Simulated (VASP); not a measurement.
# Ga3Se in VASP: notebook, part 2 of 2

VASP 6.6.1. The steps go on from the part before.

### Step 3. Single point, PBEsol (atoms moved at random)

File INCAR:

```
SYSTEM = Ga3Se
PREC = Accurate
ENCUT = 520
EDIFF = 1E-7
ISMEAR = -1
SIGMA = 0.05
LREAL = .FALSE.
LASPH = .TRUE.
NELM = 60
ALGO = Normal
ISIF = 2
LWAVE = .FALSE.
LCHARG = .FALSE.
GGA = PS
NBANDS = 30
```

File KPOINTS:

```
regular mesh
0
G
  6 6 6
  0 0 0
```

File POSCAR:

```
Ga3Se
1.0
    4.4324650000      0.0000000000      0.0000000000
    0.0000000000      4.4324650000      0.0000000000
    0.0000000000      0.0000000000      4.4324650000
Se Ga
1 3
Direct
    0.0009510000      0.0023570000      0.0027340000
    0.5122880000      0.4914970000     -0.0003980000
    0.5063790000      0.0011830000      0.4970060000
    0.0050230000      0.4984880000      0.4909640000
```

Potentials or basis: VASP PAW PBE potentials, release 64 (Se, Ga_d).

On the command line:

```sh
$ cat potpaw_PBE.64/Se/POTCAR potpaw_PBE.64/Ga_d/POTCAR > POTCAR
$ mpirun -np 1 vasp_std > vasp.out
```

OUTCAR:

```text
SYSTEM = Ga3Se
   PREC = Accurate
   ENCUT = 520
   EDIFF = 1E-7
   ISMEAR = -1
   LREAL = .FALSE.
   LASPH = .TRUE.
   NELM = 60
   ISIF = 2
   GGA = PS

 ion  position               nearest neighbor table
   1  0.001  0.002  0.003-
   2  0.512  0.491  1.000-
   3  0.506  0.001  0.497-
   4  0.005  0.498  0.491-

  LATTYP: Found a simple cubic cell.
 ALAT       =     4.4324650000

  Lattice vectors:
[... 194 lines left out ...]
      3     -10.4703      2.00000
      4     -10.4700      2.00000
      5     -10.4173      2.00000
      6     -10.4170      2.00000
[... 781 lines left out ...]
     29       9.6441      0.00000
     30      10.2714      0.00000

 [... further k-points ...]
[... 5 lines left out ...]
  --------------------------------------------------------------------------------------
  -------------------------------------------------------------------------------------
  Total       -1.9139014     -1.9182509     -1.9097561     -0.0034791      0.0001454      0.0064249
  in kB      -35.2122842    -35.2923068    -35.1360189     -0.0640086      0.0026746      0.1182058
  external PRESSURE =     -35.2135366 kB  Pullay stress =       0.0000000 kB

 VOLUME and BASIS-vectors are now :
 -----------------------------------------------------------------------------
  energy-cutoff  :      520.00
  volume of cell :       87.08
      direct lattice vectors                 reciprocal lattice vectors
     4.432465000  0.000000000  0.000000000     0.225608098  0.000000000  0.000000000
     0.000000000  4.432465000  0.000000000     0.000000000  0.225608098  0.000000000
     0.000000000  0.000000000  4.432465000     0.000000000  0.000000000  0.225608098

 POSITION                                       TOTAL-FORCE (eV/Angst)
 -----------------------------------------------------------------------------------
      0.00422      0.01045      0.01212         0.015302     -0.019028     -0.018216
      2.27070      2.17854      4.43070        -0.033356      0.039405     -0.048860
      2.24451      0.00524      2.20296        -0.023454     -0.048462      0.028525
      0.02226      2.20953      2.17618         0.041508      0.028085      0.038551
 -----------------------------------------------------------------------------------
    total drift:                                0.000288      0.000527     -0.000234

  FREE ENERGIE OF THE ION-ELECTRON SYSTEM (eV)
  ---------------------------------------------------
  free  energy   TOTEN  =       -13.9450470629 eV

  energy  without entropy=      -13.9344396865  energy(sigma->0) =      -13.93974337
```

Run time: 3.7 min. Hardware: 1 thread of Intel Xeon Platinum 8488C (Sapphire Rapids), shared host; peak memory 0.37 GiB.

What came out:

* Free energy: -13.9450 eV
* Pressure: -3.5 GPa
* Largest force: 0.071 eV/Å
* Band gap on the k mesh: zero (an odd number of electrons rules out a gap without spin polarisation)

Forces on the atoms (eV/Å):
```
Se   0.015 -0.019 -0.018
Ga  -0.033  0.039 -0.049
Ga  -0.023 -0.048  0.029
Ga   0.042  0.028  0.039
```

Levels at points of the mesh, in eV from the Fermi level:
```csv
k point,band 21,band 22,band 23,band 24,band 25,band 26
"(0.00, 0.00, 0.00)",-2.85,-2.83,1.61,1.61,1.61,4.38
"(0.50, 0.00, 0.00)",-2.16,-1.04,-0.27,-0.26,1.14,3.98
"(0.00, 0.50, 0.00)",-2.16,-1.05,-0.26,-0.26,1.15,3.98
"(0.00, 0.00, 0.50)",-2.16,-1.04,-0.27,-0.26,1.13,3.99
"(0.50, 0.50, 0.00)",-0.82,-0.70,-0.69,1.36,1.58,1.65
"(0.00, 0.50, 0.50)",-0.85,-0.70,-0.65,1.36,1.61,1.65
"(0.50, 0.00, 0.50)",-0.87,-0.70,-0.64,1.36,1.64,1.65
"(0.50, 0.50, 0.50)",-4.83,-4.74,-3.48,3.97,3.97,3.98
```

Caveat: the cell differs from its parent crystal (atoms moved at random); the cell stands under tension; the PAW data sets were made with another functional, which shifts forces and pressure a little.

### Step 4. Single point, LDA (20.46 Å³/atom)

This run uses another cell than the first one, of 20.46 Å³/atom.

File INCAR:

```
  PREC = Accurate
  ENCUT = 520
  EDIFF = 1E-7
  ISMEAR = -1
  SIGMA = 0.05
  LREAL = F
  LASPH = T
  NELM = 60
  ALGO = Normal
  ISIF = 2
  LWAVE = F
  LCHARG = F
  NBANDS = 30
```

File KPOINTS:

```
Automatic mesh
0
Gamma
  6 6 6
```

File POSCAR:

```
Ga3Se
1.0
    4.3419811414      0.0000000000      0.0000000000
    0.0000000000      4.3419811414      0.0000000000
    0.0000000000      0.0000000000      4.3419811414
Se Ga
1 3
Direct
    0.0000000000      0.0000000000      0.0000000000
    0.5000000000      0.5000000000      0.0000000000
    0.5000000000      0.0000000000      0.5000000000
    0.0000000000      0.5000000000      0.5000000000
```

Potentials or basis: VASP PAW LDA potentials, release 64 (Se, Ga_d).

On the command line:

```sh
$ cat potpaw_LDA.64/Se/POTCAR potpaw_LDA.64/Ga_d/POTCAR > POTCAR
$ mpirun -np 1 vasp_std > vasp.out
```

It took 34 s on 1 thread of Intel Xeon 8259CL, shared host; peak memory 0.18 GiB.

The run converged. Its results:

```
Free energy            : -14.9489 eV
Pressure               : -2.7 GPa
Band gap on the k mesh : zero (an odd number of electrons rules out a gap without spin polarisation)
```

Levels at points of the mesh, in eV from the Fermi level:
| k point | band 21 | band 22 | band 23 | band 24 | band 25 | band 26 |
| --- | --- | --- | --- | --- | --- | --- |
| (0.00, 0.00, 0.00) | -2.82 | -2.82 | 1.70 | 1.70 | 1.70 | 4.51 |
| (0.50, 0.00, 0.00) | -2.05 | -1.04 | -0.35 | -0.35 | 1.09 | 4.27 |
| (0.50, 0.50, 0.00) | -0.85 | -0.61 | -0.61 | 1.49 | 1.63 | 1.63 |
| (0.50, 0.50, 0.50) | -5.17 | -5.17 | -3.69 | 4.23 | 4.23 | 4.23 |

### Step 5. Single point, LDA (20.90 Å³/atom)

This run uses another cell than the first one, of 20.90 Å³/atom.

File INCAR:

```
SYSTEM = Ga3Se
  PREC = Accurate
  ENCUT = 520
  EDIFF = 1E-6
  ISMEAR = -1
  SIGMA = 0.05
  LREAL = .False.
  LASPH = .True.
  NELM = 100
  ALGO = Normal
  ISIF = 2
  LWAVE = .False.
  LCHARG = .True.
  GGA = CA
  LELF = .True.
  LVHAR = .True.
  NBANDS = 30
```

File KPOINTS:

```
regular mesh
0
Gamma
  6 6 6
  0 0 0
```

File POSCAR:

```
Ga3Se
1.0
    4.3725594808      0.0000000000      0.0000000000
    0.0000000000      4.3725594808      0.0000000000
    0.0000000000      0.0000000000      4.3725594808
Se Ga
1 3
Direct
    0.0000000000      0.0000000000      0.0000000000
    0.5000000000      0.5000000000      0.0000000000
    0.5000000000      0.0000000000      0.5000000000
    0.0000000000      0.5000000000      0.5000000000
```

On the command line:

```sh
$ cat potpaw_LDA.64/Se/POTCAR potpaw_LDA.64/Ga_d/POTCAR > POTCAR
$ mpirun -np 1 vasp_std > vasp.out
```

Wall time 47 s (1 thread of Intel Xeon 8259CL, shared host); peak memory 0.19 GiB.

The run converged. Its results:

* Free energy: -14.9151 eV
* Pressure: -3.4 GPa
* Band gap on the k mesh: zero (an odd number of electrons rules out a gap without spin polarisation)

Levels at points of the mesh, in eV from the Fermi level:
```tsv
k point	band 20	band 21	band 22	band 23	band 24	band 25	band 26	band 27
(0.00, 0.00, 0.00)	-3.85	-2.85	-2.85	1.67	1.67	1.67	4.46	4.46
(0.50, 0.00, 0.00)	-2.86	-2.12	-1.02	-0.31	-0.31	1.13	4.16	4.29
(0.50, 0.50, 0.00)	-2.18	-0.82	-0.65	-0.65	1.44	1.65	1.65	1.89
(0.50, 0.50, 0.50)	-5.04	-5.04	-5.04	-3.61	4.13	4.13	4.13	8.74
```

Caveat: the cell stands under tension.

### Step 6. The runs side by side

```tsv
level	potentials or basis	cell	k mesh	grid for exact exchange (PRECFOCK)	share of exact exchange	gap on the mesh (eV)	pressure (GPa)
PBE0	VASP PAW PBE potentials, release 64 (Se, Ga_d)	a = 4.432 Å, 4 atoms, atomic positions A	4 × 4 × 4	Normal	0.25	none	-0.9
PBEsol	VASP PAW PBE potentials, release 64 (Se, Ga_d)	a = 4.432 Å, 4 atoms, atomic positions B	6 × 6 × 6	-	-	none	-3.5
LDA	VASP PAW LDA potentials, release 64 (Se, Ga_d)	a = 4.342 Å, 4 atoms, atomic positions A	6 × 6 × 6	-	-	none	-2.7
LDA	VASP PAW LDA potentials, release 64 (Se, Ga_d)	a = 4.373 Å, 4 atoms, atomic positions A	6 × 6 × 6	-	-	none	-3.4
```

Alike in all rows: task single point; no spin polarisation; cutoff (eV) 520; smearing fermi-dirac 0.05 eV.

Caveats: the PAW data sets were made with another functional, which shifts forces and pressure a little (at least some runs); the cell stands under tension (at least some runs).

Total energies depend on the potentials used, so only differences within one code and one set of settings carry meaning.
